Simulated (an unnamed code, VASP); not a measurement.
One calculation of Al2Cu, two programs

```xyz
6
Lattice="-2.9354 2.9354 2.4416 2.9354 -2.9354 2.4416 2.9354 2.9354 -2.4416" Properties=species:S:1:pos:R:3 pbc="T T T"
Al    3.8672    0.9318    0.0000
Al    2.0036    0.9318    2.4416
Al   -0.9318    2.0036    2.4416
Al    0.9318    2.0036    0.0000
Cu    0.0000    0.0000    3.6624
Cu    0.0000    0.0000    1.2208
```

Change from the starting cell: strain -0.030 along x and y, +0.000 along z, atoms carried along.

Alike in both runs: task single point; functional PBE; k mesh 12 × 12 × 12; occupations gaussian, width 0.15 eV; no spin polarisation.

|  | VASP | unnamed code |
| --- | --- | --- |
| version | VASP 6.6.1 | unnamed code |
| potentials or method | VASP PAW PBE potentials, release 64 (Al, Cu) | scalar-relativistic, plane waves, PAW |
| plane-wave cutoff (eV) | 520 | 420 |
| valence electrons in the cell | 34 | 50 |

VASP gave:

* gap on the k mesh at the Fermi level (eV): none
* pressure (GPa): 7.1
* traceless stress, the component that is largest in VASP (GPa): -2.95
* rms of the force components (eV/Å): 0.021

Problem. Which values does the unnamed code return?

Solution. gap on the k mesh at the Fermi level (eV): none; pressure (GPa): 7.2; traceless stress, the component that is largest in VASP (GPa): -2.98; rms of the force components (eV/Å): 0.023.

Atom by atom the forces differ by 0.002 eV/Å (rms over components). A gap of «none» marks a metal or a gap that the smearing closes. With one functional, cell and mesh, what is left measures potentials, basis and numerics. VASP's potentials hold 34 valence electrons a cell and the unnamed code's 50, so a difference there can come from the potentials and not from the codes.

How long it took:

- unnamed code: 10 s of wall time on 2 threads of an Arm Neoverse V2, started by `dft run input.yaml --threads 2 --pin off --max-ram 5120MiB --backend cpu --events-out ev --progress --plain --runs-dir out`.

Each run was timed once on a host shared with other jobs, which can slow it. A time includes anything else that the run computed. The unnamed code was a development build.
